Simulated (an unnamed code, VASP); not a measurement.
TiAl3 in VASP and in the unnamed code

Contents of INCAR:

```
PREC = Accurate
ENCUT = 520
EDIFF = 1E-6
ISMEAR = 0
SIGMA = 0.15
LREAL = F
LASPH = T
NELM = 80
ALGO = Normal
ISIF = 2
LWAVE = F
LCHARG = F
GGA = PS
NBANDS = 18
```

The input KPOINTS:

```
regular mesh
0
Gamma
  12 12 12
```

Contents of POSCAR:

```
TiAl3
1.0
    3.9483448101      0.0000000000      0.0000000000
    0.0000000000      3.9483448101      0.0000000000
    0.0000000000      0.0000000000      3.9483448101
Ti Al
1 3
Direct
    0.0000000000      0.0000000000      0.0000000000
    0.5000000000      0.5000000000      0.0000000000
    0.5000000000      0.0000000000      0.5000000000
    0.0000000000      0.5000000000      0.5000000000
```

Input for the unnamed code:

```yaml
crystal:
  lattice:
    - [3.9483448106, 0.0, 0.0]
    - [0.0, 3.9483448106, 0.0]
    - [0.0, 0.0, 3.9483448106]
  atoms:
    - { symbol: Ti, position: [0.0, 0.0, 0.0] }
    - { symbol: Al, position: [0.5, 0.5, 0.0] }
    - { symbol: Al, position: [0.5, 0.0, 0.5] }
    - { symbol: Al, position: [0.0, 0.5, 0.5] }
basis:
  ecutwfc: 420
kpoints:
  mp_grid: { grid: [12, 12, 12] }
hamiltonian:
  xc: pbesol
scf:
  occupations: { method: gaussian, width: 0.15 }
output:
  forces: true
  stress: true
  eigenvalues: true
```

Alike in both runs: task single point; functional PBEsol; k mesh 12 × 12 × 12; occupations gaussian, width 0.15 eV; no spin polarisation.

|  | VASP | unnamed code |
| --- | --- | --- |
| version | VASP 6.6.1 | unnamed code |
| potentials or method | VASP PAW PBE potentials, release 64 (Ti_sv, Al) | scalar-relativistic, plane waves, PAW |
| plane-wave cutoff (eV) | 520 | 420 |
| valence electrons in the cell | 21 | 21 |

The unnamed code gave:

| Property | Result |
| --- | --- |
| gap on the k mesh at the Fermi level (eV) | none |
| pressure (GPa) | 0.0 |

**Question.** Estimate VASP's values.

**Answer.** gap on the k mesh at the Fermi level (eV): none; pressure (GPa): 0.2.

VASP's potentials were made for PBE, not for PBEsol. A gap of «none» marks a metal or a gap that the smearing closes.

Time and hardware:

- unnamed code: 1.9 s of wall time on 2 threads of an Arm Neoverse V2, started by `dft run input.yaml --threads 2 --pin off --max-ram 5120MiB --backend cpu --events-out ev --progress --plain --runs-dir out`.

Each time is that of a single run on a shared host, so it is rough. A run may also have computed things that aren't shown. The unnamed code was a development build. These times show the scale of the cost.
